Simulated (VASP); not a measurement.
**BN: relaxation of cell and atoms with r2SCAN**

The system is BN.

```
CELL_PARAMETERS angstrom
2.43297 0.00000 0.00000
-1.21649 2.10701 0.00000
0.00000 0.00000 6.45498
ATOMIC_POSITIONS crystal
B 0.33333 0.66667 0.25000
B 0.66667 0.33333 0.75000
N 0.33333 0.66667 0.75000
N 0.66667 0.33333 0.25000
```

```
Program                : VASP 6.6.1
Task                   : relaxation of cell and atoms
Functional             : r2SCAN
Potentials or basis    : VASP PAW PBE potentials, release 64 (B, N)
Cutoff                 : 600 eV
k mesh                 : 12 × 12 × 4
Occupations            : gaussian, width 0.02 eV
Spin                   : no spin polarisation
Target pressure        : 4 GPa
Dipole correction      : no
Further INCAR settings : ALGO = Normal; EDIFF = 1e-07; IBRION = 2; EDIFFG = -0.008; NSW = 70; ISIF = 3
```

```
Relaxed volume                                             : 8.36 Å³/atom
Relaxed cell                                               : a = 2.494 Å, b = 2.494 Å, c = 6.205 Å, α = 90.00°, β = 90.00°, γ = 120.00°
Space group after relaxing (to 0.1 Å)                      : P6_3/mmc (No. 194)
Energy change on relaxing (the run minimises the enthalpy) : -45.0 meV/atom
Ionic steps                                                : 12
Pressure after relaxing                                    : 4.0 GPa
Band gap on the k mesh                                     : 4.76 eV (least direct gap 5.11 eV)
```

The path:
| step | energy change (eV) | largest force (eV/Å) | pressure (GPa) | volume (Å³) |
| --- | --- | --- | --- | --- |
| 1 | 0.0000 | 0.0000 | 24.85 | 33.09 |
| 2 | 0.3486 | 0.0000 | -29.57 | 38.43 |
| 3 | -0.2052 | 0.0000 | 2.26 | 34.81 |
| 4 | -0.2036 | 0.0000 | 3.21 | 34.73 |
| 5 | -0.2027 | 0.0000 | 3.60 | 34.70 |
| 6 | -0.2007 | 0.0000 | 3.66 | 34.54 |
| 7 | -0.1935 | 0.0000 | 3.88 | 34.08 |
| 8 | -0.1723 | 0.0000 | 4.45 | 33.15 |
| 9 | -0.1802 | 0.0000 | 4.25 | 33.44 |
| 10 | -0.1795 | 0.0000 | 4.27 | 33.42 |
| 11 | -0.1823 | 0.0000 | 2.57 | 33.56 |
| 12 | -0.1801 | 0.0000 | 4.01 | 33.44 |

Final structure:
```
B N
1.0
     2.49446    0.00000    0.00000
    -1.24723    2.16026    0.00000
     0.00000    0.00000    6.20526
B N
2 2
Direct
  0.33333 0.66667 0.25000
  0.66667 0.33333 0.75000
  0.33333 0.66667 0.75000
  0.66667 0.33333 0.25000
```

Levels at points of the mesh, in eV from the valence-band top:
| k point | band 5 | band 6 | band 7 | band 8 | band 9 | band 10 | band 11 | band 12 |
| --- | --- | --- | --- | --- | --- | --- | --- | --- |
| (0.00, 0.00, 0.00) | -1.41 | -1.41 | -1.34 | -1.34 | 6.15 | 11.99 | 12.28 | 12.28 |
| (0.50, 0.00, 0.00) | -4.39 | -4.27 | -1.77 | -0.35 | 4.76 | 6.66 | 10.36 | 10.64 |
| (0.00, 0.00, 0.50) | -1.38 | -1.38 | -1.38 | -1.38 | 9.05 | 9.05 | 12.39 | 12.39 |
| (0.50, 0.00, 0.50) | -4.33 | -4.33 | -1.00 | -1.00 | 5.30 | 5.30 | 10.74 | 10.74 |

It took 18 min on 1 thread of Intel(R) Xeon(R) 6975P-C (Granite Rapids) (shared host), peak memory 0.17 GiB.

Caveat: the cell is relaxed towards a set pressure, so the run minimises the enthalpy, not the energy; the PAW data sets were made with another functional, which shifts forces and pressure a little. A k mesh can miss the band edges.
